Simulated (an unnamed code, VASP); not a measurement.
Two plane-wave programs on Ni2O

File INCAR:

```
  ALGO = Normal
  EDIFF = 1E-6
  EDIFFG = -0.04
  ENCUT = 600
  GGA = PE
  IBRION = 2
  ISIF = 3
  ISMEAR = 0
  LASPH = T
  LCHARG = F
  LREAL = F
  LWAVE = F
  NELM = 100
  NSW = 90
  PREC = Accurate
  SIGMA = 0.1
```

Contents of KPOINTS:

```
k-points
0
Gamma
  4 4 4
```

Contents of POSCAR:

```
Ni2O
1.0
    0.0000000000      3.3134232471      3.3134232471
    3.3134232471      0.0000000000      3.3134232471
    3.3134232471      3.3134232471      0.0000000000
Ni O
4 2
Direct
    0.6250000000      0.6250000000      0.6250000000
    0.1250000000      0.6250000000      0.6250000000
    0.6250000000      0.6250000000      0.1250000000
    0.6250000000      0.1250000000      0.6250000000
    0.5000000000      0.5000000000      0.5000000000
    0.7500000000      0.7500000000      0.7500000000
```

Input for the unnamed code:

```yaml
crystal:
  lattice:
    - [0.0, 3.3134232471, 3.3134232471]
    - [3.3134232471, 0.0, 3.3134232471]
    - [3.3134232471, 3.3134232471, 0.0]
  atoms:
    - { symbol: Ni, position: [0.625, 0.625, 0.625] }
    - { symbol: Ni, position: [0.125, 0.625, 0.625] }
    - { symbol: Ni, position: [0.625, 0.625, 0.125] }
    - { symbol: Ni, position: [0.625, 0.125, 0.625] }
    - { symbol: O, position: [0.5, 0.5, 0.5] }
    - { symbol: O, position: [0.75, 0.75, 0.75] }
basis:
  ecutwfc: 420
kpoints:
  mp_grid: { grid: [4, 4, 4] }
hamiltonian:
  xc: pbe
scf:
  occupations: { method: gaussian, width: 0.1 }
  lower_state_search: "off"
output:
  forces: true
  stress: true
  eigenvalues: true
relax:
  adjacent_minimum: "off"
  f_tol: 0.04
  max_steps: 70
  cell: { stress_tol: 0.4 }
```

Alike in both runs: task relaxation of cell and atoms; functional PBE; k mesh 4 × 4 × 4; occupations gaussian, width 0.1 eV; no spin polarisation.

|  | VASP | unnamed code |
| --- | --- | --- |
| version | VASP 6.6.1 | unnamed code |
| potentials or method | VASP PAW PBE potentials, release 64 (Ni, O), cutoff 600 eV | scalar-relativistic, plane waves, PAW |
| valence electrons in the cell | 52 | 84 |

The unnamed code gave:

```
gap on the k mesh at the Fermi level, each at its own relaxed structure (eV) : none
relaxed volume (Å³/atom)                                                     : 22.94
relaxed length of the cell vector where the two differ most in proportion (Å)              : 5.795
```

Q: What did VASP give for the same quantities?

A: gap on the k mesh at the Fermi level, each at its own relaxed structure (eV): none; relaxed volume (Å³/atom): 22.57; relaxed length of the cell vector where the two differ most in proportion (Å): 5.765.

A gap of «none» marks a metal or a gap that the smearing closes. VASP's potentials hold 52 valence electrons a cell and the unnamed code's 84, so a difference there can come from the potentials and not from the codes.

The k mesh is coarse, so the values compare programs but aren't converged. Noted on VASP's run: the volume moved by over 15 %.

How long it took:

|  | unnamed code | VASP |
| --- | --- | --- |
| wall time | 43 s | not given |
| run on | 1 thread | 1 core |
| processor | Arm Neoverse V2 | AMD EPYC 9R45 (Zen 5) |
| launch command | `dft run input.yaml --threads 1 --pin off --max-ram 2560MiB --backend cpu --events-out ev --progress --plain --runs-dir out` | `mpirun -np 1 vasp_std > vasp.out` |

Each run was timed once on a shared host, so it is rough. The unnamed code's time covers its whole relaxation, of 13 steps. The unnamed code was a development build. These times show the scale of the cost.
